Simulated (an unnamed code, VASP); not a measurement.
**ZrN: VASP beside the unnamed code**

Contents of INCAR:

```
SYSTEM = ZrN
PREC = Accurate
ENCUT = 520
EDIFF = 1E-8
ISMEAR = -1
SIGMA = 0.01
LREAL = .False.
LASPH = .True.
NELM = 120
ALGO = Normal
ISIF = 2
LWAVE = .False.
LCHARG = .False.
GGA = PS
LEFG = .True.
NBANDS = 16
GGA_COMPAT = .False.
```

Contents of KPOINTS:

```
regular mesh
0
Gamma
  9 9 9
  0 0 0
```

File POSCAR:

```
ZrN
1.0
    0.0000000000      2.3068476096      2.3068476096
    2.3068476096      0.0000000000      2.3068476096
    2.3068476096      2.3068476096      0.0000000000
Zr N
1 1
Direct
    0.0000000000      0.0000000000      0.0000000000
    0.5000000000      0.5000000000      0.5000000000
```

Input for the unnamed code:

```yaml
crystal:
  lattice:
    - [0.0, 2.3068476096, 2.3068476096]
    - [2.3068476096, 0.0, 2.3068476096]
    - [2.3068476096, 2.3068476096, 0.0]
  atoms:
    - { symbol: Zr, position: [0.0, 0.0, 0.0] }
    - { symbol: "N", position: [0.5, 0.5, 0.5] }
kpoints:
  mp_grid: { grid: [9, 9, 9] }
scf:
  occupations: { method: fermi_dirac, width: 0.01 }
hamiltonian:
  xc: pbesol
  pseudopotentials: { kind: paw }
output:
  forces: true
  stress: true
  eigenvalues: true
  efg: { contact_densities: true }
```

Alike in both runs: task electric field gradients; functional PBEsol; k mesh 9 × 9 × 9; occupations fermi-dirac, width 0.01 eV; no spin polarisation.

```csv
,VASP,unnamed code
version,VASP 6.6.1,unnamed code
potentials or method,"VASP PAW PBE potentials, release 64 (Zr_sv, N)","PAW with the unnamed code's default frozen-core files, scalar-relativistic"
plane-wave cutoff (eV),520,420
valence electrons in the cell,17,17
```

```csv
,VASP,unnamed code,unnamed code less VASP
pressure (GPa),-9.6,-9.9,-0.35
```

VASP's potentials were made for PBE, not for PBEsol.

How long it took:

- unnamed code: 2.2 s of wall time on 1 thread of an Arm Neoverse V2, started by `dft run input.yaml --threads 1 --pin off --max-ram 3072MiB --backend cpu --events-out ev --progress --plain --runs-dir out`.

Each time is that of a single run on a shared host, so it is rough. A time includes anything else that the run computed. The unnamed code was a development build.
